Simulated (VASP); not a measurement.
Input of a VASP 6.6.1 run:

INCAR

```
PREC = Accurate ; ENCUT = 400
EDIFF = 1E-6 ; ISMEAR = 0
SIGMA = 0.04 ; LREAL = False
LASPH = True ; NELM = 120
ALGO = Normal ; ISIF = 2
LWAVE = False ; LCHARG = False
LDIPOL = True ; IDIPOL = 3
DIPOL = 0.5 0.5 0.489 ; GGA = PE
IVDW = 12 ; NBANDS = 24
GGA_COMPAT = False ; NELMDL = -8
```

The input KPOINTS:

```
Automatic mesh
0
Gamma
  12 12 1
```

POSCAR

```
Sb2Te2Pt
1.0
    4.0211473481      0.0000000000      0.0000000000
   -2.0105736740      3.4824157558      0.0000000000
    0.0000000000      0.0000000000     22.6300000000
Te Pt Sb
2 1 2
Direct
    0.3333333333      0.6666666667      0.3403789895
    0.6666666667      0.3333333333      0.4624535968
    0.0000000000      0.0000000000      0.4019501726
    0.3333333333      0.6666666667      0.5819885742
    0.6666666667      0.3333333333      0.6560037442
```

Potentials or basis: VASP PAW PBE potentials, release 64 (Te, Pt, Sb).

The run is started by

```bash
$ cat potpaw_PBE.64/Te/POTCAR potpaw_PBE.64/Pt/POTCAR potpaw_PBE.64/Sb/POTCAR > POTCAR
$ mpirun -np 1 vasp_std > vasp.out
```

(1) Predict the band gap on the k mesh.

(2) What does it give for the dispersion energy per atom?

## Answers

(1) 0.11 eV (least direct gap 0.74 eV).

(2) -0.396 eV.

Caveat: spin-orbit coupling is left out, which moves the levels of the heavy elements.

The PBE+D3(BJ) single point behind this (5 atoms in its input) took 5.4 min (wall time) on one MPI rank of Intel Xeon (Emerald Rapids). The host was shared with other jobs, which can slow a run.
